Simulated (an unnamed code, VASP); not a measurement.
## One calculation of CsPb2Br5, two programs

```
Cs Pb Br
1.0
    -4.26861    4.26861    7.79295
     4.26861   -4.26861    7.79295
     4.26861    4.26861   -7.79295
Cs Pb Br
2 4 10
Direct
  0.75000 0.75000 0.00000
  0.25000 0.25000 0.00000
  0.66742 0.83258 0.50000
  0.33258 0.16742 0.50000
  0.83258 0.33258 0.16516
  0.16742 0.66742 0.83484
  0.50000 0.50000 0.00000
  0.00000 0.00000 0.00000
  0.71988 0.52739 0.50000
  0.28012 0.47261 0.50000
  0.02739 0.21988 0.50000
  0.97261 0.78012 0.50000
  0.52739 0.02739 0.80750
  0.47261 0.97261 0.19250
  0.21988 0.71988 0.19250
  0.78012 0.28012 0.80750
```

Alike in both runs: task single point; functional PBE; k mesh 4 × 4 × 4; occupations gaussian, width 0.1 eV; no spin polarisation.

|  | VASP | unnamed code |
| --- | --- | --- |
| version | VASP 6.6.1 | unnamed code |
| potentials or method | VASP PAW PBE potentials, release 64 (Cs_sv, Pb_d, Br) | scalar-relativistic, plane waves, PAW |
| plane-wave cutoff (eV) | 520 | 420 |
| valence electrons in the cell | 144 | 144 |

VASP gave:

| Property | Result |
| --- | --- |
| gap on the k mesh at the Fermi level (eV) | 3.06 |
| least direct gap on the mesh (eV) | 3.21 |
| pressure (GPa) | 0.7 |
| rms of the force components (eV/Å) | 0.028 |

Question: Estimate the unnamed code's values.

Answer: gap on the k mesh at the Fermi level (eV): 3.06; least direct gap on the mesh (eV): 3.21; pressure (GPa): 0.7; rms of the force components (eV/Å): 0.029.

Atom by atom the forces differ by 0.003 eV/Å (rms over components).

Neither program's run includes spin-orbit coupling.

How long it took:

|  | VASP | unnamed code |
| --- | --- | --- |
| wall time | not given | 5.3 s |
| run on | 4 cores (one MPI rank each) | 8 threads |
| processor | Intel Xeon 6975P-C (Granite Rapids) | AMD EPYC 9R14 (Zen 4) |
| launch command | `mpirun -np 4 vasp_std > vasp.out` | `dft run input.yaml --threads 8 --pin off --max-ram 22528MiB --backend cpu --events-out ev --progress --plain --runs-dir out` |

Each run was timed once on a host shared with other jobs, which can slow it. A run may also have computed things that aren't shown. The unnamed code was a development build. These times show the scale of the cost.
